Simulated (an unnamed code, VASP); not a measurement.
**As in VASP and in the unnamed code**

Contents of INCAR:

```
SYSTEM = As
  ALGO = Normal
  EDIFF = 1E-6
  ENCUT = 520
  GGA = PE
  ISIF = 2
  ISMEAR = 0
  LASPH = .True.
  LCHARG = .False.
  LREAL = .False.
  LWAVE = .False.
  NBANDS = 18
  NELM = 80
  PREC = Accurate
  SIGMA = 0.1
```

KPOINTS

```
k-points
0
Gamma
  6 6 2
  0 0 0
```

Contents of POSCAR:

```
As
1.0
    3.3074791725      0.0000000000      0.0000000000
   -1.6537395863      2.8643609859      0.0000000000
    0.0000000000      0.0000000000      9.0922244525
As
4
Direct
    0.0000000000      0.0000000000      0.0000000000
    0.0000000000      0.0000000000      0.5000000000
    0.3333333333      0.6666666667      0.0050000000
    0.6666666667      0.3333333333      0.5050000000
```

Input for the unnamed code:

```yaml
crystal:
  lattice:
    - [3.3074791725, 0.0, 0.0]
    - [-1.6537395863, 2.8643609859, 0.0]
    - [0.0, 0.0, 9.0922244525]
  atoms:
    - { symbol: As, position: [0.0, 0.0, 0.0] }
    - { symbol: As, position: [0.0, 0.0, 0.5] }
    - { symbol: As, position: [0.3333333333, 0.6666666667, 0.005] }
    - { symbol: As, position: [0.6666666667, 0.3333333333, 0.505] }
basis:
  ecutwfc: 420
kpoints:
  mp_grid: { grid: [6, 6, 2] }
hamiltonian:
  xc: pbe
scf:
  occupations: { method: gaussian, width: 0.1 }
  lower_state_search: "off"
output:
  forces: true
  stress: true
  eigenvalues: true
```

Alike in both runs: task single point; functional PBE; k mesh 6 × 6 × 2; occupations gaussian, width 0.1 eV; no spin polarisation.

```csv
,VASP,unnamed code
version,VASP 6.6.1,unnamed code
potentials or method,"VASP PAW PBE potentials, release 64 (As)","scalar-relativistic, plane waves, PAW"
plane-wave cutoff (eV),520,420
valence electrons in the cell,20,60
```

```csv
,VASP,unnamed code,unnamed code less VASP
gap on the k mesh at the Fermi level (eV),none,none,-
rms of the force components (eV/Å),0.606,0.598,-0.0079
```

Atom by atom the forces differ by 0.008 eV/Å (rms over components). A gap of «none» marks a metal or a gap that the smearing closes. VASP's potentials hold 20 valence electrons a cell and the unnamed code's 60, so a difference there can come from the potentials and not from the codes.

The k mesh is coarse, so the values compare programs but aren't converged.
